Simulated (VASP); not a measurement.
# Li in VASP: single point with r2SCAN

Aim: the single point of Li with r2SCAN.

Everything below comes from runs of VASP 6.6.1. Logs are shortened: lines on timing, memory, paths and dates and some standing lists are left out, and cuts for length are marked.

## (1) The cell of the first run

The cell holds a sublattice, 1 atom: a = 5.919 Å, b = 5.919 Å, c = 5.919 Å, α = 60.00°, β = 60.00°, γ = 60.00°.

## (2) Single point, r2SCAN

POSCAR

```
Li
1.0
    0.0000000000      4.1852520000      4.1852520000
    4.1852520000      0.0000000000      4.1852520000
    4.1852520000      4.1852520000      0.0000000000
Li
1
Direct
    0.0000000000      0.0000000000      0.0000000000
```

INCAR.step1

```
SYSTEM = Li
ALGO     = Normal         ! electronic algorithm
EDIFF    = 1E-5           ! SCF threshold, eV
ENCUT    = 720            ! plane-wave cutoff, eV
GGA      = PE             ! functional
GGA_COMPAT= .False.      
ISMEAR   = 0              ! smearing method
LASPH    = .True.         ! aspherical terms in the spheres
LCHARG   = .False.        ! write CHGCAR
LREAL    = .False.        ! projectors in reciprocal space
LWAVE    = .True.         ! write WAVECAR
NBANDS   = 8              ! bands
NELM     = 120            ! most SCF steps
PREC     = Accurate       ! precision mode
SIGMA    = 0.1            ! smearing width, eV
```

INCAR.step2

```
SYSTEM = Li
ALGO     = Normal         ! electronic algorithm
EDIFF    = 1E-6           ! SCF threshold, eV
ENCUT    = 720            ! plane-wave cutoff, eV
GGA_COMPAT= .False.      
ISIF     = 2              ! what is computed and relaxed
ISMEAR   = 0              ! smearing method
ISTART   = 1            
LASPH    = .True.         ! aspherical terms in the spheres
LCHARG   = .False.        ! write CHGCAR
LMIXTAU  = .True.       
LREAL    = .False.        ! projectors in reciprocal space
LWAVE    = .False.        ! write WAVECAR
METAGGA  = R2SCAN         ! meta-GGA
NBANDS   = 8              ! bands
NELM     = 120            ! most SCF steps
PREC     = Accurate       ! precision mode
SIGMA    = 0.1            ! smearing width, eV
```

KPOINTS

```
k-points
0
Gamma
  6 6 6
  0 0 0
```

Potentials or basis: VASP PAW PBE potentials, release 64 (Li_sv).

Started as:

```console
> cat potpaw_PBE.64/Li_sv/POTCAR > POTCAR
> cp INCAR.step1 INCAR
> mpirun -np 1 vasp_std > vasp.out
> cp INCAR.step2 INCAR
> mpirun -np 1 vasp_std > vasp.out
```

OUTCAR:

```text
SYSTEM = Li
   EDIFF = 1E-6
   ENCUT = 720
   ISIF = 2
   ISMEAR = 0
   ISTART = 1
   LASPH = .True.
   LREAL = .False.
   METAGGA = R2SCAN
   NELM = 120
   PREC = Accurate

 ion  position               nearest neighbor table
   1  0.000  0.000  0.000-

  LATTYP: Found a face centered cubic cell.
 ALAT       =     8.3705040000

  Lattice vectors:

 A1 = (   0.0000000000,   4.1852520000,   4.1852520000)
 A2 = (   4.1852520000,   0.0000000000,   4.1852520000)
 A3 = (   4.1852520000,   4.1852520000,   0.0000000000)

Analysis of symmetry for initial positions (statically):
=====================================================================
 Subroutine PRICEL returns:
 Original cell was already a primitive cell.

 Routine SETGRP: Setting up the symmetry group for a
 face centered cubic supercell.

 Subroutine GETGRP returns: Found 48 space group operations
 (whereof 48 operations were pure point group operations)
 out of a pool of 48 trial point group operations.

The static configuration has the point symmetry O_h .

Analysis of symmetry for dynamics (positions and initial velocities):
=====================================================================
 Subroutine PRICEL returns:
 Original cell was already a primitive cell.

 Routine SETGRP: Setting up the symmetry group for a
 face centered cubic supercell.

 Subroutine GETGRP returns: Found 48 space group operations
 (whereof 48 operations were pure point group operations)
 out of a pool of 48 trial point group operations.

The dynamic configuration has the point symmetry O_h .

 Subroutine INISYM returns: Found 48 space group operations
 (whereof 48 operations are pure point group operations),
 and found     1 'primitive' translations

----------------------------------------------------------------------------------------

                                     Primitive cell

  volume of cell :     146.6205

  direct lattice vectors                    reciprocal lattice vectors
     0.000000000  4.185252000  4.185252000    -0.119467119  0.119467119  0.119467119
     4.185252000  0.000000000  4.185252000     0.119467119 -0.119467119  0.119467119
     4.185252000  4.185252000  0.000000000     0.119467119  0.119467119 -0.119467119

  length of vectors
     5.918840140  5.918840140  5.918840140     0.206923120  0.206923120  0.206923120

  position of ions in fractional coordinates (direct lattice)
     0.000000000  0.000000000  0.000000000

  ion indices of the primitive-cell ions
   primitive index   ion index
                 1           1

----------------------------------------------------------------------------------------

 KPOINTS: k-points

Automatic generation of k-mesh.
 Grid dimensions read from file:
 generate k-points for:    6    6    6

 Generating k-lattice:

  Cartesian coordinates                     Fractional coordinates (reciprocal lattice)
    -0.019911187  0.019911187  0.019911187     0.166666667  0.000000000  0.000000000
     0.019911187 -0.019911187  0.019911187     0.000000000  0.166666667  0.000000000
     0.019911187  0.019911187 -0.019911187     0.000000000  0.000000000  0.166666667

  Length of vectors
     0.034487187  0.034487187  0.034487187

  Shift w.r.t. Gamma in fractional coordinates (k-lattice)
     0.000000000  0.000000000  0.000000000

 Subroutine IBZKPT returns following result:
 ===========================================

 Found     16 irreducible k-points:

 Following reciprocal coordinates:
            Coordinates               Weight
  0.000000  0.000000  0.000000      1.000000
  0.166667  0.000000  0.000000      8.000000
  0.333333  0.000000  0.000000      8.000000
  0.500000  0.000000  0.000000      4.000000
  0.166667  0.166667  0.000000      6.000000
  0.333333  0.166667  0.000000     24.000000
[... 8 lines left out ...]
 -0.333333  0.333333  0.166667     24.000000
 -0.333333  0.500000  0.166667     12.000000
   k-points           NKPTS =     16   k-points in BZ     NKDIM =     16   number of bands    NBANDS=      8
   number of dos      NEDOS =    301   number of ions     NIONS =      1
   total plane-waves  NPLWV = 157464
   dimension x,y,z NGX =    54 NGY =   54 NGZ =   54
   dimension x,y,z NGXF=   108 NGYF=  108 NGZF=  108
   ions per type =               1
   NGX,Y,Z   is equivalent  to a cutoff of  15.17, 15.17, 15.17 a.u.
   NGXF,Y,Z  is equivalent  to a cutoff of  30.33, 30.33, 30.33 a.u.
 SYSTEM =  Li
   PREC   = accura    normal or accurate (medium, high low for compatibility)
   ISTART =      1    job   : 0-new  1-cont  2-samecut
   ICHARG =      0    charge: 1-file 2-atom 10-const
   ISPIN  =      1    spin polarized calculation?
   LNONCOLLINEAR =      F non collinear calculations
   LSORBIT =      F    spin-orbit coupling
   LASPH  =      T    aspherical Exc in radial PAW
   ENCUT  =  720.0 eV  52.92 Ry    7.27 a.u.  12.95 12.95 12.95*2*pi/ulx,y,z
   NELM   =    120;   NELMIN=  2; NELMDL=  0     # of ELM steps
   EDIFF  = 0.1E-05   stopping-criterion for ELM
   LREAL  =      F    real-space projection
   EDIFFG = 0.1E-04   stopping-criterion for IOM
   NSW    =      0    number of steps for IOM
   IBRION =     -1    ionic relax: 0-MD 1-quasi-New 2-CG
   NFREE  =      0    steps in history (QN), initial steepest desc. (CG)
   ISIF   =      2    stress and relaxation
   ISYM   =      2    0-nonsym 1-usesym 2-fastsym
   POTIM  = 0.5000    time-step for ionic-motion
   TEBEG  =    0.0;   TEEND  =   0.0 temperature during run
   PSTRESS=    0.0 pullay stress
   NELECT =       3.0000    total number of electrons
   NUPDOWN=      -1.0000    fix difference up-down
   EMIN   =  10.00;   EMAX   =-10.00  energy-range for DOS
   EFERMI =   0.00;   METHOD = LEGACY
   ISMEAR =     0;   SIGMA  =   0.10  broadening in eV -4-tet -1-fermi 0-gaus
   EFERMI_NEDOS =   21; number of points for ismear=-14 and -15
   IALGO  =     38    algorithm
   IMIX   =      4    mixing-type and parameters
     AMIX     =   0.40;   BMIX     =  1.00
     AMIX_MAG =   1.60;   BMIX_MAG =  1.00
  volume/ion in A,a.u.               =     146.62       989.44
  Fermi-wavevector in a.u.,A,eV,Ry     =   0.447765  0.846153  2.727882  0.200494
  Thomas-Fermi vector in A             =   1.426852
   LORBIT       =      0    0 simple, 1 ext, 2 COOP (PROOUT), +10 PAW based schemes
   METAGGA = R2SCAN    functional components
   LHFCALC =     F    Hartree Fock is set to
   AEXX    =    0.0000 exact exchange contribution
   IVDW    =     0    specifies the selected vdW correction
   LEPSILON=     F    determine dielectric tensor
   LRPA    =     F    only Hartree local field effects (RPA)
 non-spin polarized calculation
 Gauss-broadening in eV      SIGMA  =   0.10
  energy-cutoff  :      720.00
  volume of cell :      146.62
 maximum number of plane-waves:      6460
 NGX is ok and might be reduce to    54
   NGX = 25   NGY = 25   NGZ = 25

 number of electron       2.9999998 magnetization

 Free energy of the ion-electron system (eV)
  ---------------------------------------------------
  ext. energy  EPLUGINS =         0.00000000
  ---------------------------------------------------
  free energy    TOTEN  =        -0.95143685 eV

  energy without entropy =       -0.94534781  energy(sigma->0) =       -0.94839233

 E-fermi :  -2.0086     XC(G=0):  -3.7510

 val. band max:       -2.0712198089   @ k =   0.5000   0.3333   0.1667
 cond. band min:      -1.8545621576   @ k =   0.5000   0.1667   0.0000
 fundamental gap:      0.2166576512
 Fermi energy:        -2.0085900815

 k-point     1 :       0.0000    0.0000    0.0000
  band No.  band energies     occupation
      1     -53.3064      2.00000
      2      -3.3065      2.00000
      3       2.0305      0.00000
      4       2.0305      0.00000
      5       2.0305      0.00000
      6       4.2860      0.00000
      7       4.3204      0.00000
      8       4.3204      0.00000

 k-point     2 :       0.1667    0.0000    0.0000
  band No.  band energies     occupation
      1     -53.3064      2.00000
      2      -3.1180      2.00000
      3       1.1378      0.00000
      4       1.9017      0.00000
      5       1.9017      0.00000
      6       3.6905      0.00000
      7       4.5327      0.00000
      8       4.5327      0.00000

 k-point     3 :       0.3333    0.0000    0.0000
  band No.  band energies     occupation
      1     -53.3064      2.00000
      2      -2.5595      2.00000
      3      -0.3128      0.00000
      4       1.7190      0.00000
      5       1.7190      0.00000
      6       3.3977      0.00000
      7       4.1410      0.00000
      8       4.1410      0.00000

 k-point     4 :       0.5000    0.0000    0.0000
  band No.  band energies     occupation
      1     -53.3064      2.00000
      2      -1.8218      0.00824
      3      -1.3828      0.00000
      4       1.6512      0.00000
      5       1.6512      0.00000
      6       3.3369      0.00000
      7       3.8927      0.00000
      8       3.8927      0.00000

 k-point     5 :       0.1667    0.1667    0.0000
  band No.  band energies     occupation
      1     -53.3064      2.00000
      2      -3.0553      2.00000
      3       1.5106      0.00000
      4       1.5571      0.00000
      5       1.5571      0.00000
      6       3.2014      0.00000
      7       3.8898      0.00000
      8       5.0341      0.00000
[... 89 lines left out ...]
 k-point    14 :       0.5000    0.3333    0.1667
  band No.  band energies     occupation
      1     -53.3064      2.00000
      2      -2.0712      1.62423
      3      -0.0009      0.00000
      4       0.1928      0.00000
      5       0.9583      0.00000
      6       3.2010      0.00000
      7       3.5887      0.00000
      8       4.5362      0.00000

 k-point    15 :      -0.3333    0.3333    0.1667
  band No.  band energies     occupation
      1     -53.3064      2.00000
      2      -1.3715      0.00000
      3      -0.8923      0.00000
      4       0.1031      0.00000
      5       0.6330      0.00000
      6       3.2151      0.00000
      7       4.0421      0.00000
      8       4.8345      0.00000

 k-point    16 :      -0.3333    0.5000    0.1667
  band No.  band energies     occupation
      1     -53.3064      2.00000
      2      -1.0482      0.00000
      3      -0.8033      0.00000
      4      -0.0545      0.00000
      5       0.1907      0.00000
      6       2.9758      0.00000
      7       3.3702      0.00000
      8       5.4003      0.00000

------------------------ aborting loop because EDIFF is reached ----------------------------------------

  FORCE on cell =-STRESS in cart. coord.  units (eV):
  Direction    XX          YY          ZZ          XY          YZ          ZX
  --------------------------------------------------------------------------------------
  -------------------------------------------------------------------------------------
  Total       -0.8369071     -0.8369071     -0.8369071      0.0000000     -0.0000000      0.0000000
  in kB       -9.1451957     -9.1451957     -9.1451957      0.0000000     -0.0000000      0.0000000
  external PRESSURE =      -9.1451957 kB  Pullay stress =       0.0000000 kB

 VOLUME and BASIS-vectors are now :
 -----------------------------------------------------------------------------
  energy-cutoff  :      720.00
  volume of cell :      146.62
      direct lattice vectors                 reciprocal lattice vectors
     0.000000000  4.185252000  4.185252000    -0.119467119  0.119467119  0.119467119
     4.185252000  0.000000000  4.185252000     0.119467119 -0.119467119  0.119467119
     4.185252000  4.185252000  0.000000000     0.119467119  0.119467119 -0.119467119

 POSITION                                       TOTAL-FORCE (eV/Angst)
 -----------------------------------------------------------------------------------
      0.00000      0.00000      0.00000        -0.000000      0.000000     -0.000000
 -----------------------------------------------------------------------------------
    total drift:                               -0.000000      0.000000      0.000000

  FREE ENERGIE OF THE ION-ELECTRON SYSTEM (eV)
  ---------------------------------------------------
  free  energy   TOTEN  =        -0.9514368529 eV

  energy  without entropy=       -0.9453478080  energy(sigma->0) =       -0.94839233
```

Run time: 9.7 min. Hardware: 1 thread of Intel Xeon Platinum 8375C at 2.90GHz (Ice Lake), shared host; peak memory 0.4 GiB.

What came out:

```
Free energy            : -0.9514 eV
Pressure               : -0.9 GPa
Band gap on the k mesh : zero (an odd number of electrons rules out a gap without spin polarisation)
```

Caveat: the PAW data sets were made with another functional, which shifts forces and pressure a little.

The gap in the log of VASP goes by the Fermi energy; the results here count the filled bands.